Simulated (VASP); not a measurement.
## BaF2: single point with r2SCAN

BaF2:

```
CELL_PARAMETERS angstrom
0.00000 3.03413 3.03413
3.03413 0.00000 3.03413
3.03413 3.03413 0.00000
ATOMIC_POSITIONS crystal
Ba 0.00000 0.00000 0.00000
F 0.25000 0.25000 0.25000
F 0.75000 0.75000 0.75000
```

```yaml
Program: VASP 6.6.1
Task: single point
Functional: r2SCAN
Potentials_or_basis: VASP PAW PBE potentials, release 64 (Ba_sv, F_h)
Cutoff: 1490 eV
k_mesh: 6 × 6 × 6
Occupations: gaussian, width 0.02 eV
Spin: no spin polarisation
```

```json
{
  "Pressure": "5.7 GPa",
  "Band gap on the k mesh": "7.63 eV (least direct gap 7.73 eV)"
}
```

Levels at points of the mesh, in eV from the valence-band top:
```
           k point  band 9  band 10  band 11  band 12  band 13  band 14  band 15  band 16
(0.00, 0.00, 0.00)   -1.67    -0.10    -0.10    -0.10     7.63    10.17    10.17    12.83
(0.50, 0.00, 0.00)   -0.71    -0.33    -0.14    -0.14    10.14    10.14    10.37    10.38
(0.50, 0.50, 0.00)   -0.43    -0.25    -0.25    -0.19     7.82    10.21    11.81    13.41
```

Wall time 3.1 min on 1 thread of Intel(R) Xeon(R) 6975P-C (Granite Rapids), on a shared host, peak memory 0.48 GiB.

Caveat: the cell stands under pressure; the PAW data sets were made with another functional, which shifts forces and pressure a little; spin-orbit coupling is left out, which moves the levels of the heavy elements. r2SCAN opens gaps a little over a GGA but as a rule still falls short of measured ones.
